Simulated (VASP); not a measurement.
# BeH2 (P4/mmm) in VASP: further runs

The runs below take BeH2 through single point, relaxation of cell and atoms, with PBE.

Everything below comes from runs of VASP 6.6.1. Logs are shortened: lines on timing, memory, paths and dates and some standing lists are left out, and cuts for length are marked.

## (1) The cell of the first run

It takes space group P4/mmm (No. 123, tetragonal). Conventional cell: a = 2.932 Å, b = 2.932 Å, c = 3.108 Å, α = 90.00°, β = 90.00°, γ = 90.00°. Within 2.0 Å of Be (site symmetry 4/mmm) lie 4 H at 1.47 Å. Within 2.0 Å of H (site symmetry mmm) lie 2 Be at 1.47 Å.

## (2) Single point, PBE

Input file INCAR:

```
PREC     = Accurate       # precision mode
ENCUT    = 520            # plane-wave cutoff, eV
EDIFF    = 1E-7           # SCF threshold, eV
ISMEAR   = 0              # smearing method
SIGMA    = 0.1            # smearing width, eV
LREAL    = F              # projectors in reciprocal space
LASPH    = T              # aspherical terms in the spheres
NELM     = 100            # most SCF steps
ALGO     = Normal         # electronic algorithm
ISIF     = 2              # what is computed and relaxed
LWAVE    = F              # write WAVECAR
LCHARG   = F              # write CHGCAR
GGA      = PE             # functional
NBANDS   = 9              # bands
```

Input file KPOINTS:

```
regular mesh
0
Gamma
  16 16 14
```

Input file POSCAR:

```
BeH2
1.0
    2.9315950018      0.0000000000      0.0000000000
    0.0000000000      2.9315950018      0.0000000000
    0.0000000000      0.0000000000      3.1076955750
Be H
1 2
Direct
    0.0000000000      0.0000000000      0.5000000000
    0.0000000000      0.5000000000      0.5000000000
    0.5000000000      0.0000000000      0.5000000000
```

Potentials or basis: VASP PAW PBE potentials, release 64 (Be, H).

Launch:

```sh
$ cat potpaw_PBE.64/Be/POTCAR potpaw_PBE.64/H/POTCAR > POTCAR
$ mpirun -np 1 vasp_std > vasp.out
```

OUTCAR:

```text
PREC = Accurate
   ENCUT = 520
   EDIFF = 1E-7
   ISMEAR = 0
   LREAL = F
   LASPH = T
   NELM = 100
   ISIF = 2
   GGA = PE

 ion  position               nearest neighbor table
   1  0.000  0.000  0.500-   2 1.47   3 1.47   2 1.47   3 1.47
   2  0.000  0.500  0.500-   1 1.47   1 1.47
   3  0.500  0.000  0.500-   1 1.47   1 1.47

  LATTYP: Found a simple tetragonal cell.
 ALAT       =     2.9315950018
 C/A-ratio  =     1.0600698845

  Lattice vectors:

 A1 = (   2.9315950018,   0.0000000000,   0.0000000000)
 A2 = (   0.0000000000,   2.9315950018,   0.0000000000)
 A3 = (   0.0000000000,   0.0000000000,   3.1076955750)

Analysis of symmetry for initial positions (statically):
=====================================================================
 Subroutine PRICEL returns:
 Original cell was already a primitive cell.

 Routine SETGRP: Setting up the symmetry group for a
 simple tetragonal supercell.

 Subroutine GETGRP returns: Found 16 space group operations
 (whereof 16 operations were pure point group operations)
 out of a pool of 16 trial point group operations.

The static configuration has the point symmetry D_4h.

Analysis of symmetry for dynamics (positions and initial velocities):
=====================================================================
 Subroutine PRICEL returns:
 Original cell was already a primitive cell.

 Routine SETGRP: Setting up the symmetry group for a
 simple tetragonal supercell.

 Subroutine GETGRP returns: Found 16 space group operations
 (whereof 16 operations were pure point group operations)
 out of a pool of 16 trial point group operations.

The dynamic configuration has the point symmetry D_4h.

 Subroutine INISYM returns: Found 16 space group operations
 (whereof 16 operations are pure point group operations),
 and found     1 'primitive' translations

----------------------------------------------------------------------------------------

                                     Primitive cell

  volume of cell :      26.7083

  direct lattice vectors                    reciprocal lattice vectors
     2.931595002  0.000000000  0.000000000     0.341111238  0.000000000  0.000000000
     0.000000000  2.931595002  0.000000000     0.000000000  0.341111238  0.000000000
     0.000000000  0.000000000  3.107695575     0.000000000  0.000000000  0.321781840

  length of vectors
     2.931595002  2.931595002  3.107695575     0.341111238  0.341111238  0.321781840

  position of ions in fractional coordinates (direct lattice)
     0.000000000  0.000000000  0.500000000
     0.000000000  0.500000000  0.500000000
     0.500000000  0.000000000  0.500000000

  ion indices of the primitive-cell ions
   primitive index   ion index
                 1           1
                 2           2
                 3           3

----------------------------------------------------------------------------------------

 KPOINTS: regular mesh

Automatic generation of k-mesh.
 Grid dimensions read from file:
 generate k-points for:   16   16   14

 Generating k-lattice:

  Cartesian coordinates                     Fractional coordinates (reciprocal lattice)
     0.021319452  0.000000000  0.000000000     0.062500000  0.000000000  0.000000000
     0.000000000  0.021319452  0.000000000     0.000000000  0.062500000  0.000000000
     0.000000000  0.000000000  0.022984417     0.000000000  0.000000000  0.071428571

  Length of vectors
     0.021319452  0.021319452  0.022984417

  Shift w.r.t. Gamma in fractional coordinates (k-lattice)
     0.000000000  0.000000000  0.000000000

 Subroutine IBZKPT returns following result:
 ===========================================

 Found    360 irreducible k-points:

 Following reciprocal coordinates:
            Coordinates               Weight
  0.000000  0.000000  0.000000      1.000000
  0.062500  0.000000  0.000000      4.000000
  0.125000  0.000000  0.000000      4.000000
  0.187500  0.000000  0.000000      4.000000
  0.250000  0.000000  0.000000      4.000000
  0.312500  0.000000  0.000000      4.000000
[... 16 lines left out ...]
  0.437500  0.125000  0.000000      8.000000
  0.500000  0.125000  0.000000      4.000000
 [... further k-points ...]
   k-points           NKPTS =    360   k-points in BZ     NKDIM =    360   number of bands    NBANDS=      9
   number of dos      NEDOS =    301   number of ions     NIONS =      3
   total plane-waves  NPLWV =  13824
   dimension x,y,z NGX =    24 NGY =   24 NGZ =   24
   dimension x,y,z NGXF=    48 NGYF=   48 NGZF=   48
   ions per type =               1   2
   NGX,Y,Z   is equivalent  to a cutoff of  13.61, 13.61, 12.84 a.u.
   NGXF,Y,Z  is equivalent  to a cutoff of  27.22, 27.22, 25.68 a.u.
 SYSTEM =  unknown system
   PREC   = accura    normal or accurate (medium, high low for compatibility)
   ISTART =      0    job   : 0-new  1-cont  2-samecut
   ICHARG =      2    charge: 1-file 2-atom 10-const
   ISPIN  =      1    spin polarized calculation?
   LNONCOLLINEAR =      F non collinear calculations
   LSORBIT =      F    spin-orbit coupling
   LASPH  =      T    aspherical Exc in radial PAW
   ENCUT  =  520.0 eV  38.22 Ry    6.18 a.u.   5.45  5.45  5.78*2*pi/ulx,y,z
   NELM   =    100;   NELMIN=  2; NELMDL= -5     # of ELM steps
   EDIFF  = 0.1E-06   stopping-criterion for ELM
   LREAL  =      F    real-space projection
   EDIFFG = 0.1E-05   stopping-criterion for IOM
   NSW    =      0    number of steps for IOM
   IBRION =     -1    ionic relax: 0-MD 1-quasi-New 2-CG
   NFREE  =      0    steps in history (QN), initial steepest desc. (CG)
   ISIF   =      2    stress and relaxation
   ISYM   =      2    0-nonsym 1-usesym 2-fastsym
   POTIM  = 0.5000    time-step for ionic-motion
   TEBEG  =    0.0;   TEEND  =   0.0 temperature during run
   PSTRESS=    0.0 pullay stress
   NELECT =       4.0000    total number of electrons
   NUPDOWN=      -1.0000    fix difference up-down
   EMIN   =  10.00;   EMAX   =-10.00  energy-range for DOS
   EFERMI =   0.00;   METHOD = LEGACY
   ISMEAR =     0;   SIGMA  =   0.10  broadening in eV -4-tet -1-fermi 0-gaus
   EFERMI_NEDOS =   21; number of points for ismear=-14 and -15
   IALGO  =     38    algorithm
   IMIX   =      4    mixing-type and parameters
     AMIX     =   0.40;   BMIX     =  1.00
     AMIX_MAG =   1.60;   BMIX_MAG =  1.00
  volume/ion in A,a.u.               =       8.90        60.08
  Fermi-wavevector in a.u.,A,eV,Ry     =   0.869386  1.642901 10.283721  0.755832
  Thomas-Fermi vector in A             =   1.988201
   LORBIT       =      0    0 simple, 1 ext, 2 COOP (PROOUT), +10 PAW based schemes
   GGA     = PE    functional components
   LHFCALC =     F    Hartree Fock is set to
   AEXX    =    0.0000 exact exchange contribution
   IVDW    =     0    specifies the selected vdW correction
   LEPSILON=     F    determine dielectric tensor
   LRPA    =     F    only Hartree local field effects (RPA)
 non-spin polarized calculation
 Gauss-broadening in eV      SIGMA  =   0.10
  energy-cutoff  :      520.00
  volume of cell :       26.71
 maximum number of plane-waves:       736
 NGX is ok and might be reduce to    24
   NGX = 11   NGY = 11   NGZ = 11

 number of electron       4.0000000 magnetization

 Free energy of the ion-electron system (eV)
  ---------------------------------------------------
  ext. energy  EPLUGINS =         0.00000000
  ---------------------------------------------------
  free energy    TOTEN  =        -9.28151690 eV

  energy without entropy =       -9.28026310  energy(sigma->0) =       -9.28089000

 E-fermi :   0.4956     XC(G=0):  -7.7392

 val. band max:        0.4348026802   @ k =   0.1250   0.1250   0.2857
 cond. band min:       0.4999905987   @ k =   0.1875   0.1250   0.3571
 fundamental gap:      0.0651879186
 Fermi energy:         0.4956173122

 k-point     1 :       0.0000    0.0000    0.0000
  band No.  band energies     occupation
      1      -8.6208      2.00000
      2       2.0491      0.00000
      3       5.9512      0.00000
      4       6.3574      0.00000
      5       6.3574      0.00000
      6       7.8051      0.00000
      7      14.3184      0.00000
      8      22.5775      0.00000
      9      23.0388      0.00000

 k-point     2 :       0.0625    0.0000    0.0000
  band No.  band energies     occupation
      1      -8.5687      2.00000
      2       1.6619      0.00000
      3       6.0022      0.00000
      4       6.4016      0.00000
      5       6.5986      0.00000
      6       7.9865      0.00000
      7      14.4007      0.00000
      8      22.0346      0.00000
      9      22.3033      0.00000

 k-point     3 :       0.1250    0.0000    0.0000
  band No.  band energies     occupation
      1      -8.4128      2.00000
      2       0.7627      0.00016
      3       6.1529      0.00000
      4       6.5312      0.00000
      5       7.0161      0.00000
      6       8.5468      0.00000
      7      14.6580      0.00000
      8      20.6876      0.00000
      9      21.3445      0.00000

 k-point     4 :       0.1875    0.0000    0.0000
  band No.  band energies     occupation
      1      -8.1535      2.00000
      2      -0.3194      2.00000
      3       6.3953      0.00000
      4       6.7372      0.00000
      5       7.3762      0.00000
      6       9.3127      0.00000
      7      15.1043      0.00000
      8      19.1672      0.00000
      9      20.2636      0.00000

 k-point     5 :       0.2500    0.0000    0.0000
  band No.  band energies     occupation
      1      -7.7915      2.00000
      2      -1.4320      2.00000
      3       6.7136      0.00000
      4       7.0021      0.00000
      5       7.7171      0.00000
      6      10.0026      0.00000
      7      15.6874      0.00000
      8      17.7341      0.00000
      9      18.9880      0.00000

 k-point     6 :       0.3125    0.0000    0.0000
  band No.  band energies     occupation
      1      -7.3282      2.00000
      2      -2.5110      2.00000
      3       7.0788      0.00000
      4       7.2970      0.00000
      5       8.0601      0.00000
      6      10.4842      0.00000
      7      16.2060      0.00000
      8      16.4799      0.00000
      9      17.8650      0.00000
[... 169 lines left out ...]
 k-point    21 :       0.3125    0.1250    0.0000
  band No.  band energies     occupation
      1      -7.1426      2.00000
      2      -2.5556      2.00000
      3       5.2866      0.00000
      4       7.2742      0.00000
      5       9.4136      0.00000
      6      11.3976      0.00000
      7      14.8698      0.00000
      8      16.7005      0.00000
      9      17.2304      0.00000

 k-point    22 :       0.3750    0.1250    0.0000
  band No.  band energies     occupation
      1      -6.5929      2.00000
      2      -3.4902      2.00000
      3       5.4998      0.00000
      4       7.6334      0.00000
      5       9.6877      0.00000
      6      11.2697      0.00000
      7      14.9255      0.00000
      8      15.7056      0.00000
      9      16.9238      0.00000

 k-point    23 :       0.4375    0.1250    0.0000
  band No.  band energies     occupation
      1      -5.9551      2.00000
      2      -4.3686      2.00000
      3       5.6821      0.00000
      4       7.9115      0.00000
      5       9.8756      0.00000
      6      11.0815      0.00000
      7      14.7845      0.00000
      8      15.0423      0.00000
      9      16.9348      0.00000

 k-point    24 :       0.5000    0.1250    0.0000
  band No.  band energies     occupation
      1      -5.3676      2.00000
      2      -5.0377      2.00000
      3       5.7547      0.00000
      4       8.0189      0.00000
      5       9.9363      0.00000
      6      11.0095      0.00000
      7      14.6942      0.00000
      8      14.8061      0.00000
      9      16.9864      0.00000

 [... further k-points ...]

------------------------ aborting loop because EDIFF is reached ----------------------------------------

  FORCE on cell =-STRESS in cart. coord.  units (eV):
  Direction    XX          YY          ZZ          XY          YZ          ZX
  --------------------------------------------------------------------------------------
  -------------------------------------------------------------------------------------
  Total       -0.0117442     -0.0117442     -0.0243554      0.0000000      0.0000000      0.0000000
  in kB       -0.7045116     -0.7045116     -1.4610292      0.0000000      0.0000000      0.0000000
  external PRESSURE =      -0.9566841 kB  Pullay stress =       0.0000000 kB

 VOLUME and BASIS-vectors are now :
 -----------------------------------------------------------------------------
  energy-cutoff  :      520.00
  volume of cell :       26.71
      direct lattice vectors                 reciprocal lattice vectors
     2.931595002  0.000000000  0.000000000     0.341111238  0.000000000  0.000000000
     0.000000000  2.931595002  0.000000000     0.000000000  0.341111238  0.000000000
     0.000000000  0.000000000  3.107695575     0.000000000  0.000000000  0.321781840

 POSITION                                       TOTAL-FORCE (eV/Angst)
 -----------------------------------------------------------------------------------
      0.00000      0.00000      1.55385         0.000000      0.000000      0.000000
      0.00000      1.46580      1.55385         0.000000      0.000000      0.000000
      1.46580      0.00000      1.55385         0.000000      0.000000      0.000000
 -----------------------------------------------------------------------------------
    total drift:                                0.000000      0.000000     -0.000000

  FREE ENERGIE OF THE ION-ELECTRON SYSTEM (eV)
  ---------------------------------------------------
  free  energy   TOTEN  =        -9.2815169029 eV

  energy  without entropy=       -9.2802630991  energy(sigma->0) =       -9.28089000
```

It took 64 s on 1 thread of Intel Xeon Platinum 8175M at 2.50GHz (Skylake/Cascade Lake), shared host; peak memory 0.2 GiB.

What came out:

```
Free energy            : -9.2815 eV
Pressure               : -0.1 GPa
Band gap on the k mesh : zero (band 2 reaches 2.14 eV, above the bottom of band 3 at -0.18 eV)
```

## (3) Relaxation of cell and atoms, PBE

Input file INCAR:

```
SYSTEM = BeH2
PREC = Accurate ; ENCUT = 600
EDIFF = 1E-7 ; ISMEAR = 0
SIGMA = 0.1 ; LREAL = .FALSE.
LASPH = .TRUE. ; NELM = 100
ALGO = Normal ; ISIF = 3
LWAVE = .FALSE. ; LCHARG = .FALSE.
GGA = PE ; IBRION = 2
NSW = 100 ; EDIFFG = -0.01
```

Input file KPOINTS:

```
Automatic mesh
0
G
  16 16 14
  0 0 0
```

Input file POSCAR:

```
BeH2
1.0
    2.9203589737      0.0000000000      0.0000000000
    0.0000000000      2.9203589737      0.0000000000
    0.0000000000      0.0000000000      3.1288535314
Be H
1 2
Direct
    0.0000000000      0.0000000000      0.5000000000
    0.0000000000      0.5000000000      0.5000000000
    0.5000000000      0.0000000000      0.5000000000
```

Potentials or basis: VASP PAW PBE potentials, release 64 (Be, H).

Launch:

```sh
$ cat potpaw_PBE.64/Be/POTCAR potpaw_PBE.64/H/POTCAR > POTCAR
$ mpirun -np 1 vasp_std > vasp.out
```

Run time: 2 min. Hardware: 1 thread of Intel Xeon Platinum 8175M at 2.50GHz (Skylake/Cascade Lake), shared host; peak memory 0.21 GiB.

The run converged. Its results:

```yaml
Free_energy: -9.2824 eV
Relaxed_volume: 8.97 Å³/atom
Relaxed_cell: a = 2.933 Å, b = 2.933 Å, c = 3.126 Å, α = 90.00°, β = 90.00°, γ = 90.00°
Space_group_after_relaxing_to_0.05_Å: P4/mmm (No. 123)
Energy_gained_by_relaxing: 0.2 meV/atom
Ionic_steps: 3
Pressure_after_relaxing: -0.1 GPa
Band_gap_on_the_k_mesh: zero (band 2 reaches 2.11 eV, above the bottom of band 3 at -0.19 eV)
```

Step by step:
```tsv
step	energy change (eV)	largest force (eV/Å)	pressure (GPa)	volume (Å³)
1	0.0000	0.0000	0.53	26.68
2	-0.0005	0.0000	0.20	26.80
3	-0.0006	0.0000	-0.08	26.90
```

Final structure:
```xyz
3
Lattice="2.9333 0.0000 0.0000 0.0000 2.9333 0.0000 0.0000 0.0000 3.1260" Properties=species:S:1:pos:R:3 pbc="T T T"
Be    0.0000    0.0000    1.5630
H     0.0000    1.4666    1.5630
H     1.4666    0.0000    1.5630
```

Levels at points of the mesh, in eV from the Fermi level:
| k point | band 1 | band 2 | band 3 | band 4 | band 5 | band 6 |
| --- | --- | --- | --- | --- | --- | --- |
| (0.00, 0.00, 0.00) | -9.10 | 1.55 | 5.35 | 5.86 | 5.86 | 7.22 |
| (0.50, 0.00, 0.00) | -6.00 | -5.62 | 7.24 | 7.36 | 8.18 | 10.36 |
| (0.50, 0.50, 0.00) | -4.76 | -4.76 | 1.32 | 4.85 | 8.94 | 15.17 |
| (0.00, 0.00, 0.50) | -7.78 | -1.61 | 2.03 | 6.73 | 6.73 | 14.42 |
| (0.50, 0.00, 0.50) | -5.14 | -4.36 | 1.07 | 5.01 | 8.06 | 12.79 |
| (0.50, 0.50, 0.50) | -4.08 | -4.08 | 3.55 | 4.10 | 7.11 | 8.12 |

(Continued in part 2 of 2.)
